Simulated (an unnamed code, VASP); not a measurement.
Nb2SiO2: VASP beside the unnamed code

```xyz
5
Lattice="3.4838 0.0000 0.0000 -1.7419 3.0170 0.0000 0.0000 0.0000 6.2890" Properties=species:S:1:pos:R:3 pbc="T T T"
Nb    1.7419    1.0057    4.6185
Nb    0.0000    2.0114    1.6705
Si    0.0000    0.0000    0.0000
O     0.0000    2.0114    3.8552
O     1.7419    1.0057    2.4338
```

Change from the starting cell: species swapped into the Ce2SO2 type (P-3m1, No. 164).

Alike in both runs: functional PBE; k mesh 4 × 4 × 2; occupations gaussian, width 0.15 eV; no spin polarisation.

The unnamed code relaxed the structure, and its values are those at the end. VASP's run is a single point on that final structure, the one shown.

|  | VASP | unnamed code |
| --- | --- | --- |
| version | VASP 6.6.1 | unnamed code |
| potentials or method | VASP PAW PBE potentials, release 64 (Nb_sv, Si, O), cutoff 600 eV | scalar-relativistic, plane waves, PAW |
| valence electrons in the cell | 42 | 42 |

|  | VASP | unnamed code | unnamed code less VASP |
| --- | --- | --- | --- |
| gap on the k mesh at the Fermi level (eV) | none | none | - |
| pressure (GPa) | -0.1 | 0.3 | +0.35 |
| rms of the force components (eV/Å) | 0.024 | 0.022 | -0.0019 |

A gap of «none» marks a metal or a gap that the smearing closes.

The k mesh is coarse, so the values compare programs but aren't converged.

Time and hardware:

- unnamed code: 4.7 s of wall time on 1 thread of an Intel Xeon Platinum 8488C (Sapphire Rapids), started by `dft run input.yaml --threads 1 --pin off --max-ram 2560MiB --backend cpu --events-out ev --progress --plain --runs-dir out`.

Each time is that of a single run on a shared host, so it is rough. The unnamed code's time covers its whole relaxation, of 6 steps. The unnamed code was a development build. These times show the scale of the cost.
